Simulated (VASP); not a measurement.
# NbAs (I4_1md) in VASP: single point with LDA

Aim: the single point of NbAs with LDA.

Everything below comes from runs of VASP 6.6.1. Logs are shortened: lines on timing, memory, paths and dates and some standing lists are left out, and cuts for length are marked.

### 1 The cell of the first run

It takes space group I4_1md (No. 109, tetragonal). The conventional cell has a = 3.452 Å, b = 3.452 Å, c = 11.680 Å, α = 90.00°, β = 90.00°, γ = 90.00°. Nb (site symmetry 2mm) has 6 As at 2.60 to 2.63 Å and 8 Nb at 3.39 to 3.45 Å within 3.5 Å. Within 3.5 Å of As (site symmetry 2mm) lie 6 Nb at 2.60 to 2.63 Å and 8 As at 3.39 to 3.45 Å.

### 2 Single point, LDA

The input, POSCAR:

```
NbAs
1.0
   -1.7258500000      1.7258500000      5.8400000000
    1.7258500000     -1.7258500000      5.8400000000
    1.7258500000      1.7258500000     -5.8400000000
Nb As
2 2
Direct
    0.5000000000      0.0000000000      0.5000000000
    0.7500000000      0.7500000000      0.0000000000
    0.9160000000      0.4160000000      0.5000000000
    0.1660000000      0.1660000000      0.0000000000
```

The input, INCAR.step1:

```
ALGO = Fast
EDIFF = 1E-6
ENCUT = 520
ISIF = 2
ISMEAR = -1
LASPH = T
LCHARG = T
LMAXMIX = 4
LREAL = F
LWAVE = F
NBANDS = 26
NELM = 80
PREC = Accurate
SIGMA = 0.05
```

The input, KPOINTS.step1:

```
k-points
0
Gamma
  11 11 11
```

The input, INCAR.step2:

```
ALGO = Fast
EDIFF = 1E-6
ENCUT = 520
ICHARG = 11
ISIF = 2
ISMEAR = -5
LASPH = T
LCHARG = F
LMAXMIX = 4
LORBIT = 10
LREAL = F
LWAVE = F
NBANDS = 26
NEDOS = 2001
NELM = 80
PREC = Accurate
SIGMA = 0.05
```

The input, KPOINTS.step2:

```
k-points
0
Gamma
  17 17 17
```

Potentials or basis: VASP PAW LDA potentials, release 64 (Nb_sv, As).

Started as:

```sh
> cat potpaw_LDA.64/Nb_sv/POTCAR potpaw_LDA.64/As/POTCAR > POTCAR
> cp INCAR.step1 INCAR
> cp KPOINTS.step1 KPOINTS
> mpirun -np 1 vasp_std > vasp.out
> cp INCAR.step2 INCAR
> cp KPOINTS.step2 KPOINTS
> mpirun -np 1 vasp_std > vasp.out
```

OUTCAR:

```text
EDIFF = 1E-6
   ENCUT = 520
   ICHARG = 11
   ISIF = 2
   ISMEAR = -5
   LASPH = T
   LORBIT = 10
   LREAL = F
   NELM = 80
   PREC = Accurate

 ion  position               nearest neighbor table
   1  0.500  0.000  0.500-   4 2.60   4 2.60   3 2.63   3 2.63   3 2.63   3 2.63
   2  0.750  0.750  0.000-   3 2.60   3 2.60   4 2.63   4 2.63   4 2.63   4 2.63
   3  0.916  0.416  0.500-   2 2.60   2 2.60   1 2.63   1 2.63   1 2.63   1 2.63
   4  0.166  0.166  0.000-   1 2.60   1 2.60   2 2.63   2 2.63   2 2.63   2 2.63

  LATTYP: Found a body centered tetragonal cell.
 ALAT       =     3.4517000000
 C/A-ratio  =     3.3838398470

  Lattice vectors:

 A1 = (  -1.7258500000,   1.7258500000,   5.8400000000)
 A2 = (   1.7258500000,  -1.7258500000,   5.8400000000)
 A3 = (   1.7258500000,   1.7258500000,  -5.8400000000)

Analysis of symmetry for initial positions (statically):
=====================================================================
 Subroutine PRICEL returns:
 Original cell was already a primitive cell.

 Routine SETGRP: Setting up the symmetry group for a
 body centered tetragonal supercell.

 Subroutine GETGRP returns: Found  8 space group operations
 (whereof  4 operations were pure point group operations)
 out of a pool of 16 trial point group operations.

The static configuration has the point symmetry C_2v.
 The point group associated with its full space group is C_4v.

Analysis of symmetry for dynamics (positions and initial velocities):
=====================================================================
 Subroutine PRICEL returns:
 Original cell was already a primitive cell.

 Routine SETGRP: Setting up the symmetry group for a
 body centered tetragonal supercell.

 Subroutine GETGRP returns: Found  8 space group operations
 (whereof  4 operations were pure point group operations)
 out of a pool of 16 trial point group operations.

The dynamic configuration has the point symmetry C_2v.
 The point group associated with its full space group is C_4v.

 Subroutine INISYM returns: Found  8 space group operations
 (whereof  4 operations are pure point group operations),
 and found     1 'primitive' translations

----------------------------------------------------------------------------------------

                                     Primitive cell

  volume of cell :      69.5791

  direct lattice vectors                    reciprocal lattice vectors
    -1.725850000  1.725850000  5.840000000     0.000000000  0.289712316  0.085616438
[... 103 lines left out ...]
   NELECT =      36.0000    total number of electrons
   NUPDOWN=      -1.0000    fix difference up-down
   EMIN   =  10.00;   EMAX   =-10.00  energy-range for DOS
   EFERMI =   0.00;   METHOD = LEGACY
   ISMEAR =    -5;   SIGMA  =   0.05  broadening in eV -4-tet -1-fermi 0-gaus
   EFERMI_NEDOS =   21; number of points for ismear=-14 and -15
   IALGO  =     68    algorithm
   IMIX   =      4    mixing-type and parameters
     AMIX     =   0.40;   BMIX     =  1.00
     AMIX_MAG =   1.60;   BMIX_MAG =  1.00
  volume/ion in A,a.u.               =      17.39       117.39
  Fermi-wavevector in a.u.,A,eV,Ry     =   1.314264  2.483599 23.501213  1.727290
  Thomas-Fermi vector in A             =   2.444529
   LORBIT       =     10    0 simple, 1 ext, 2 COOP (PROOUT), +10 PAW based schemes
   GGA     = CA    functional components
   LHFCALC =     F    Hartree Fock is set to
   AEXX    =    0.0000 exact exchange contribution
   IVDW    =     0    specifies the selected vdW correction
   LEPSILON=     F    determine dielectric tensor
   LRPA    =     F    only Hartree local field effects (RPA)
 non-spin polarized calculation
 RMM-DIIS sequential band-by-band and
 Fermi weights with tetrahedron method with Bloechl corrections
  energy-cutoff  :      520.00
  volume of cell :       69.58
 maximum number of plane-waves:      1902

 number of electron      35.9999999 magnetization

 Free energy of the ion-electron system (eV)
  ---------------------------------------------------
  ext. energy  EPLUGINS =         0.00000000
  ---------------------------------------------------
  free energy    TOTEN  =       -36.33815769 eV

  energy without entropy =      -36.33815769  energy(sigma->0) =      -36.33815769

 E-fermi :   9.5746     XC(G=0): -12.0174

 val. band max:        9.6069160675   @ k =  -0.2941   0.4706   0.2941
 cond. band min:       9.5501196114   @ k =  -0.2353   0.2353   0.2353
 fundamental gap:     -0.0567964561
 Fermi energy:         9.5745556849

 k-point     1 :       0.0000    0.0000    0.0000
  band No.  band energies     occupation
      1     -45.2434      2.00000
      2     -45.2141      2.00000
      3     -21.6322      2.00000
      4     -21.5227      2.00000
      5     -21.5227      2.00000
      6     -21.3583      2.00000
[... 685 lines left out ...]
     25      13.6452      0.00000
     26      14.0624      0.00000

 [... further k-points ...]

------------------------ aborting loop because EDIFF is reached ----------------------------------------

  FORCE on cell =-STRESS in cart. coord.  units (eV):
  Direction    XX          YY          ZZ          XY          YZ          ZX
  --------------------------------------------------------------------------------------
  -------------------------------------------------------------------------------------
  Total       -2.5115563     -2.5115563     -1.8435724      0.0000000      0.0000000      0.0000000
  in kB      -57.8328467    -57.8328467    -42.4513835      0.0000000      0.0000000      0.0000000
  external PRESSURE =     -52.7056923 kB  Pullay stress =       0.0000000 kB

 VOLUME and BASIS-vectors are now :
 -----------------------------------------------------------------------------
  energy-cutoff  :      520.00
  volume of cell :       69.58
      direct lattice vectors                 reciprocal lattice vectors
    -1.725850000  1.725850000  5.840000000     0.000000000  0.289712316  0.085616438
     1.725850000 -1.725850000  5.840000000     0.289712316  0.000000000  0.085616438
     1.725850000  1.725850000 -5.840000000     0.289712316  0.289712316  0.000000000

 POSITION                                       TOTAL-FORCE (eV/Angst)
 -----------------------------------------------------------------------------------
      0.00000      1.72585      0.00000        -0.000000     -0.000000     -0.280694
      0.00000      0.00000      8.76000         0.000000      0.000000     -0.280694
      0.00000      1.72585      4.85888        -0.000000     -0.000000      0.280694
      0.00000      0.00000      1.93888         0.000000      0.000000      0.280694
 -----------------------------------------------------------------------------------
    total drift:                               -0.000000     -0.000000      0.000416

  FREE ENERGIE OF THE ION-ELECTRON SYSTEM (eV)
  ---------------------------------------------------
  free  energy   TOTEN  =       -36.3381576917 eV

  energy  without entropy=      -36.3381576917  energy(sigma->0) =      -36.33815769

 total charge

# of ion       s       p       d       tot
------------------------------------------
    1        2.150   6.011   2.503  10.664
    2        2.150   6.011   2.503  10.664
    3        1.206   1.654   0.074   2.934
    4        1.206   1.654   0.074   2.934
--------------------------------------------------
tot          6.713  15.330   5.154  27.197
```

OUTCAR.step1:

```text
EDIFF = 1E-6
   ENCUT = 520
   ISIF = 2
   ISMEAR = -1
   LASPH = T
[... 926 lines left out ...]
      0.00000      1.72585      0.00000         0.000000      0.000000     -0.278663
      0.00000      0.00000      8.76000        -0.000000     -0.000000     -0.278663
      0.00000      1.72585      4.85888        -0.000000      0.000000      0.278663
      0.00000      0.00000      1.93888         0.000000     -0.000000      0.278663
 -----------------------------------------------------------------------------------
    total drift:                               -0.000000     -0.000000      0.000240

  FREE ENERGIE OF THE ION-ELECTRON SYSTEM (eV)
  ---------------------------------------------------
  free  energy   TOTEN  =       -36.3365359947 eV

  energy  without entropy=      -36.3303438397  energy(sigma->0) =      -36.33343992
```

OSZICAR.step1:

```text
N       E                     dE             d eps       ncg     rms          rms(c)
DAV:   1     0.373307199057E+03    0.37331E+03   -0.18719E+04  6552   0.137E+03
DAV:   2    -0.606136960069E+01   -0.37937E+03   -0.36805E+03  8300   0.545E+02
DAV:   3    -0.364585253972E+02   -0.30397E+02   -0.29962E+02 12184   0.117E+02
[... 21 lines left out ...]
RMM:  25    -0.363365322066E+02   -0.40040E-05   -0.38703E-05  9127   0.233E-02    0.207E-02
RMM:  26    -0.363365338960E+02   -0.16895E-05   -0.24692E-05  8753   0.205E-02    0.162E-02
RMM:  27    -0.363365344452E+02   -0.54919E-06   -0.15162E-05  8288   0.218E-02    0.764E-03
RMM:  28    -0.363365353837E+02   -0.93847E-06   -0.11276E-05  7860   0.200E-02    0.528E-03
RMM:  29    -0.363365359947E+02   -0.61104E-06   -0.69008E-06  7634   0.157E-02
   1 F= -.36336536E+02 E0= -.36333440E+02  d E =-.619216E-02
```

Run time: 46 min. Hardware: 1 thread of Oxide Virtual Turin-like, shared host; peak memory 0.69 GiB.

What came out:

| Item | Value |
| --- | --- |
| Valence electrons inside the program's atomic spheres | Nb 10.66; As 2.93 |
